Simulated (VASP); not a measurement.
Input of a VASP 6.6.1 run:

INCAR

```
PREC = Accurate ; ENCUT = 500
EDIFF = 1E-6 ; ISMEAR = 0
SIGMA = 0.01 ; LREAL = Auto
LASPH = True ; NELM = 120
ALGO = Normal ; ISIF = 2
LWAVE = False ; LCHARG = False
GGA = PE ; NBANDS = 86
GGA_COMPAT = False
```

The input KPOINTS:

```
Automatic mesh
0
Gamma
  1 1 1
```

File POSCAR:

```
BP
1.0
   -4.5480984036      4.5480984036     -4.5480984036
    4.5480984036      4.5480984036      4.5480984036
    4.5480984036     -4.5480984036     -4.5480984036
B P
16 16
Direct
    0.0000000000      0.0000000000      0.0000000000
    0.0000000000      0.2500000000      0.7500000000
    0.0000000000      0.5000000000      0.5000000000
    0.0000000000      0.7500000000      0.2500000000
    0.2500000000      0.0000000000      0.7500000000
    0.2500000000      0.2500000000      0.5000000000
    0.2500000000      0.5000000000      0.2500000000
    0.2500000000      0.7500000000      0.0000000000
    0.5000000000      0.0000000000      0.5000000000
    0.5000000000      0.2500000000      0.2500000000
    0.5000000000      0.5000000000      0.0000000000
    0.5000000000      0.7500000000      0.7500000000
    0.7500000000      0.0000000000      0.2500000000
    0.7500000000      0.2500000000      0.0000000000
    0.7500000000      0.5000000000      0.7500000000
    0.7500000000      0.7500000000      0.5000000000
    0.0000000000      0.0000000000      0.7500000000
    0.0000000000      0.2500000000      0.5000000000
    0.0000000000      0.5000000000      0.2500000000
    0.0000000000      0.7500000000      0.0000000000
    0.2500000000      0.0000000000      0.5000000000
    0.2500000000      0.2500000000      0.2500000000
    0.2500000000      0.5000000000      0.0000000000
    0.2500000000      0.7500000000      0.7500000000
    0.5000000000      0.0000000000      0.2500000000
    0.5000000000      0.2500000000      0.0000000000
    0.5000000000      0.5000000000      0.7500000000
    0.5000000000      0.7500000000      0.5000000000
    0.7500000000      0.0000000000      0.0000000000
    0.7500000000      0.2500000000      0.7500000000
    0.7500000000      0.5000000000      0.5000000000
    0.7500000000      0.7500000000      0.2500000000
```

Potentials or basis: VASP PAW PBE potentials, release 64 (B, P).

Launch:

```sh
$ cat potpaw_PBE.64/B/POTCAR potpaw_PBE.64/P/POTCAR > POTCAR
$ mpirun -np 1 vasp_gam > vasp.out
```

Problem. Predict the band gap on the k mesh.

Solution. 1.30 eV.

Problem. What does it give for the pressure?

Solution. 1.9 GPa.

Caveat: the k points lie up to 0.98 Å⁻¹ apart, too coarse for converged energies, forces and pressures; an odd mesh through Γ misses points on the zone boundary, where band edges can lie.

Timing: the PBE single point behind this (32 atoms in its input) took 76 s (wall time) on one MPI rank of Intel Xeon 8481C. The host was shared with other jobs, which can slow a run.
